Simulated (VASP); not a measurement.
# CdTe in VASP: further runs

CdTe is run at these levels: PBE+D3(BJ); tasks: single point.

All numbers are computed with VASP 6.6.1; they aren't measurements. Logs are shortened: lines on timing, memory, paths and dates and some standing lists are left out, and cuts for length are marked.

### Step 1. The cell of the first run

The cell holds a slab with vacuum, 4 atoms: a = 4.680 Å, b = 4.680 Å, c = 18.560 Å, α = 90.00°, β = 90.00°, γ = 120.00°.

### Step 2. Single point, PBE+D3(BJ) (layers slid over each other)

INCAR reads:

```
SYSTEM = CdTe
ALGO = Normal
DIPOL = 0.5 0.5 0.388
EDIFF = 1E-6
ENCUT = 400
GGA = PE
GGA_COMPAT = .FALSE.
IDIPOL = 3
ISIF = 2
ISMEAR = 0
IVDW = 12
LASPH = .TRUE.
LCHARG = .FALSE.
LDIPOL = .TRUE.
LREAL = .FALSE.
LWAVE = .FALSE.
NBANDS = 26
NELM = 120
NELMDL = -8
PREC = Accurate
SIGMA = 0.05
```

KPOINTS reads:

```
k-points
0
G
  6 6 1
  0 0 0
```

POSCAR reads:

```
CdTe
1.0
    4.6795460501      0.0000000000      0.0000000000
   -2.3397730250      4.0526057576      0.0000000000
    0.0000000000      0.0000000000     18.5599064158
Cd Te
2 2
Direct
    0.3333333333      0.6666666667      0.2710117764
    0.8888888889      0.4444444444      0.5339416155
    0.6666666667      0.3333333333      0.2424581191
    0.5555555556      0.7777777778      0.5053879582
```

Potentials or basis: VASP PAW PBE potentials, release 64 (Cd, Te).

Launch:

```sh
$ cat potpaw_PBE.64/Cd/POTCAR potpaw_PBE.64/Te/POTCAR > POTCAR
$ mpirun -np 1 vasp_std > vasp.out
```

OUTCAR:

```text
SYSTEM = CdTe
   EDIFF = 1E-6
   ENCUT = 400
   GGA = PE
   ISIF = 2
   ISMEAR = 0
   IVDW = 12
   LASPH = .TRUE.
   LREAL = .FALSE.
   NELM = 120
   NELMDL = -8
   PREC = Accurate
 IVDW          = 12

 ion  position               nearest neighbor table
   1  0.333  0.667  0.271-   3 2.75   3 2.75   3 2.75
   2  0.889  0.444  0.534-   4 2.75   4 2.75   4 2.75
   3  0.667  0.333  0.242-   1 2.75   1 2.75   1 2.75
   4  0.556  0.778  0.505-   2 2.75   2 2.75   2 2.75

  LATTYP: Found a hexagonal cell.
 ALAT       =     4.6795460501
 C/A-ratio  =     3.9661766798

  Lattice vectors:

 A1 = (   4.6795460501,   0.0000000000,   0.0000000000)
 A2 = (  -2.3397730250,   4.0526057576,   0.0000000000)
 A3 = (   0.0000000000,   0.0000000000,  18.5599064158)

Analysis of symmetry for initial positions (statically):
=====================================================================
 Subroutine PRICEL returns:
 Original cell was already a primitive cell.

 Routine SETGRP: Setting up the symmetry group for a
 hexagonal supercell.

 Subroutine GETGRP returns: Found  2 space group operations
 (whereof  2 operations were pure point group operations)
 out of a pool of 24 trial point group operations.

The static configuration has the point symmetry C_1h.

Analysis of symmetry for dynamics (positions and initial velocities):
=====================================================================
 Subroutine PRICEL returns:
 Original cell was already a primitive cell.

 Routine SETGRP: Setting up the symmetry group for a
 hexagonal supercell.

 Subroutine GETGRP returns: Found  2 space group operations
 (whereof  2 operations were pure point group operations)
 out of a pool of 24 trial point group operations.

The dynamic configuration has the point symmetry C_1h.

 Subroutine INISYM returns: Found  2 space group operations
 (whereof  2 operations are pure point group operations),
 and found     1 'primitive' translations

----------------------------------------------------------------------------------------

                                     Primitive cell

  volume of cell :     351.9767

  direct lattice vectors                    reciprocal lattice vectors
     4.679546050  0.000000000  0.000000000     0.213695942  0.123377409  0.000000000
    -2.339773025  4.052605758  0.000000000     0.000000000  0.246754819  0.000000000
[... 82 lines left out ...]
   NFREE  =      0    steps in history (QN), initial steepest desc. (CG)
   ISIF   =      2    stress and relaxation
   ISYM   =      2    0-nonsym 1-usesym 2-fastsym
   POTIM  = 0.5000    time-step for ionic-motion
   TEBEG  =    0.0;   TEEND  =   0.0 temperature during run
   PSTRESS=    0.0 pullay stress
   NELECT =      36.0000    total number of electrons
   NUPDOWN=      -1.0000    fix difference up-down
   EMIN   =  10.00;   EMAX   =-10.00  energy-range for DOS
   EFERMI =   0.00;   METHOD = LEGACY
   ISMEAR =     0;   SIGMA  =   0.05  broadening in eV -4-tet -1-fermi 0-gaus
   EFERMI_NEDOS =   21; number of points for ismear=-14 and -15
   IALGO  =     38    algorithm
   IMIX   =      4    mixing-type and parameters
     AMIX     =   0.40;   BMIX     =  1.00
     AMIX_MAG =   1.60;   BMIX_MAG =  1.00
  volume/ion in A,a.u.               =      87.99       593.81
  Fermi-wavevector in a.u.,A,eV,Ry     =   0.765604  1.446782  7.975055  0.586150
  Thomas-Fermi vector in A             =   1.865761
   LORBIT       =      0    0 simple, 1 ext, 2 COOP (PROOUT), +10 PAW based schemes
   GGA     = PE    functional components
   LHFCALC =     F    Hartree Fock is set to
   AEXX    =    0.0000 exact exchange contribution
   IVDW    =    12    specifies the selected vdW correction
   LEPSILON=     F    determine dielectric tensor
   LRPA    =     F    only Hartree local field effects (RPA)
 non-spin polarized calculation
 Gauss-broadening in eV      SIGMA  =   0.05
  energy-cutoff  :      400.00
  volume of cell :      351.98
 maximum number of plane-waves:      6421
 NGX is ok and might be reduce to    32
   NGX = 15   NGY = 15   NGZ = 61

 number of electron      36.0000009 magnetization

 dipolmoment           0.000000      0.000000     -0.170637 electrons x Angstroem

 Free energy of the ion-electron system (eV)
  ---------------------------------------------------
  ext. energy  EPLUGINS =         0.00000000
  ---------------------------------------------------
  free energy    TOTEN  =        -8.64955089 eV

  energy without entropy =       -8.64955089  energy(sigma->0) =       -8.64955089

 E-fermi :  -1.8882     XC(G=0):  -4.1451

 val. band max:       -2.1218449998   @ k =   0.0000   0.0000   0.0000
 cond. band min:      -1.6733282142   @ k =   0.0000   0.0000   0.0000
 fundamental gap:      0.4485167856
 Fermi energy:        -1.8882167328

 k-point     1 :       0.0000    0.0000    0.0000
  band No.  band energies     occupation
      1     -13.3595      2.00000
      2     -12.4874      2.00000
      3     -11.0060      2.00000
      4     -11.0052      2.00000
      5     -10.7425      2.00000
      6     -10.7414      2.00000
[... 366 lines left out ...]
     25       3.8311      0.00000
     26       4.3636      0.00000

------------------------ aborting loop because EDIFF is reached ----------------------------------------

 vacuum level on the upper side and lower side of the slab       (xc-potential included)        -0.985         0.574

 Edisp (eV)   -0.76324

 E8    (eV) :    -0.3498

  FORCE on cell =-STRESS in cart. coord.  units (eV):
  Direction    XX          YY          ZZ          XY          YZ          ZX
  --------------------------------------------------------------------------------------
  -------------------------------------------------------------------------------------
  Total      -0.22067    -0.17163    -0.97189    -0.04247    -0.04786    -0.08290
  in kB      -1.00448    -0.78124    -4.42398    -0.19333    -0.21787    -0.37736
  external pressure =       -2.07 kB  Pullay stress =        0.00 kB

 VOLUME and BASIS-vectors are now :
 -----------------------------------------------------------------------------
  energy-cutoff  :      400.00
  volume of cell :      351.98
      direct lattice vectors                 reciprocal lattice vectors
     4.679546050  0.000000000  0.000000000     0.213695942  0.123377409  0.000000000
    -2.339773025  4.052605758  0.000000000     0.000000000  0.246754819  0.000000000
     0.000000000  0.000000000 18.559906416     0.000000000  0.000000000  0.053879582

 POSITION                                       TOTAL-FORCE (eV/Angst)
 -----------------------------------------------------------------------------------
     -0.00000      2.70174      5.02995         0.012229      0.007060      0.123016
      3.11970      1.80116      9.90991        -0.003542     -0.002045     -0.043367
      2.33977      1.35087      4.50000         0.005799      0.003348      0.028576
      0.77992      3.15203      9.37995        -0.014486     -0.008363     -0.108225
 -----------------------------------------------------------------------------------
    total drift:                               -0.000204     -0.000118      0.000582

  FREE ENERGIE OF THE ION-ELECTRON SYSTEM (eV)
  ---------------------------------------------------
  free  energy   TOTEN  =        -9.4127928633 eV

  energy  without entropy=       -9.4127928633  energy(sigma->0) =       -9.41279286

 vacuum level on the upper side and lower side of the slab         1.824         3.437
```

OSZICAR:

```text
N       E                     dE             d eps       ncg     rms          rms(c)
DAV:   1     0.221708211304E+03    0.22171E+03   -0.11544E+04   676   0.852E+02
DAV:   2     0.627815548111E+01   -0.21543E+03   -0.20747E+03   820   0.223E+02
DAV:   3    -0.909616551402E+01   -0.15374E+02   -0.15308E+02   786   0.666E+01
[... 17 lines left out ...]
DAV:  21    -0.864953538479E+01   -0.13319E-04   -0.72764E-07   678   0.349E-03    0.468E-03
DAV:  22    -0.864954535526E+01   -0.99705E-05   -0.84703E-07   658   0.276E-03    0.151E-03
DAV:  23    -0.864954709298E+01   -0.17377E-05   -0.12370E-07   588   0.182E-03    0.207E-03
DAV:  24    -0.864955005103E+01   -0.29581E-05   -0.84402E-08   528   0.110E-03    0.168E-03
DAV:  25    -0.864955089023E+01   -0.83920E-06   -0.26018E-08   612   0.467E-04
   1 F= -.94127929E+01 E0= -.94127929E+01  d E =-.786661E-11
```

It took 2.9 min on 1 thread of Intel Xeon (Emerald Rapids), shared host; peak memory 0.38 GiB.

Results:

```yaml
Free_energy: -9.4128 eV
Largest_force: 0.124 eV/Å
Band_gap_on_the_k_mesh: 0.45 eV
Dispersion_energy_per_atom: -0.191 eV
```

Forces in eV/Å, atoms in the order of the input:
```
Cd   0.012  0.007  0.123
Cd  -0.004 -0.002 -0.043
Te   0.006  0.003  0.029
Te  -0.014 -0.008 -0.108
```

Caveat: the cell differs from its parent crystal (layers slid over each other); semilocal functionals underestimate gaps, and a narrow one can read as zero; spin-orbit coupling is left out, which moves the levels of the heavy elements.

### Step 3. Single point, PBE+D3(BJ) (layers slid over each other)

INCAR reads:

```
SYSTEM = CdTe
ALGO = Normal
DIPOL = 0.5 0.5 0.388
EDIFF = 1E-6
ENCUT = 400
GGA = PE
GGA_COMPAT = .False.
IDIPOL = 3
ISIF = 2
ISMEAR = 0
IVDW = 12
LASPH = .True.
LCHARG = .True.
LDIPOL = .True.
LELF = .True.
LREAL = .False.
LVACPOTAV = .True.
LVHAR = .True.
LWAVE = .False.
NBANDS = 26
NELM = 120
NELMDL = -8
PREC = Accurate
SIGMA = 0.05
```

KPOINTS reads:

```
k-points
0
Gamma
  6 6 1
  0 0 0
```

POSCAR reads:

```
CdTe
1.0
    4.6795460501      0.0000000000      0.0000000000
   -2.3397730250      4.0526057576      0.0000000000
    0.0000000000      0.0000000000     18.5599064158
Cd Te
2 2
Direct
    0.3333333333      0.6666666667      0.2710117764
    0.8888888889      0.7777777778      0.5339416155
    0.6666666667      0.3333333333      0.2424581191
    0.5555555556      1.1111111111      0.5053879582
```

Potentials or basis: VASP PAW PBE potentials, release 64 (Cd, Te).

Launch:

```sh
$ cat potpaw_PBE.64/Cd/POTCAR potpaw_PBE.64/Te/POTCAR > POTCAR
$ mpirun -np 1 vasp_std > vasp.out
```

Wall time 2.1 min (1 thread of Intel Xeon 8481C, shared host); peak memory 0.39 GiB.

Results (log left out):

```
Free energy                : -9.3852 eV
Largest force              : 0.091 eV/Å
Band gap on the k mesh     : 0.56 eV
Dispersion energy per atom : -0.191 eV
```

Forces on the atoms (eV/Å):
```
Cd   0.000  0.005  0.088
Cd   0.000  0.007 -0.014
Te   0.000  0.020  0.011
Te   0.000 -0.032 -0.085
```

Levels at points of the mesh, in eV from the valence-band top:
```
           k point  band 16  band 17  band 18  band 19  band 20  band 21
(0.00, 0.00, 0.00)    -0.74     0.00     0.00     0.56     1.30     3.37
(0.50, 0.00, 0.00)    -1.16    -1.07    -0.29     1.75     2.59     2.80
(0.00, 0.50, 0.00)    -1.12    -1.08    -0.33     1.79     2.52     2.83
```

Caveat: the cell differs from its parent crystal (layers slid over each other); semilocal functionals underestimate gaps, and a narrow one can read as zero; spin-orbit coupling is left out, which moves the levels of the heavy elements.
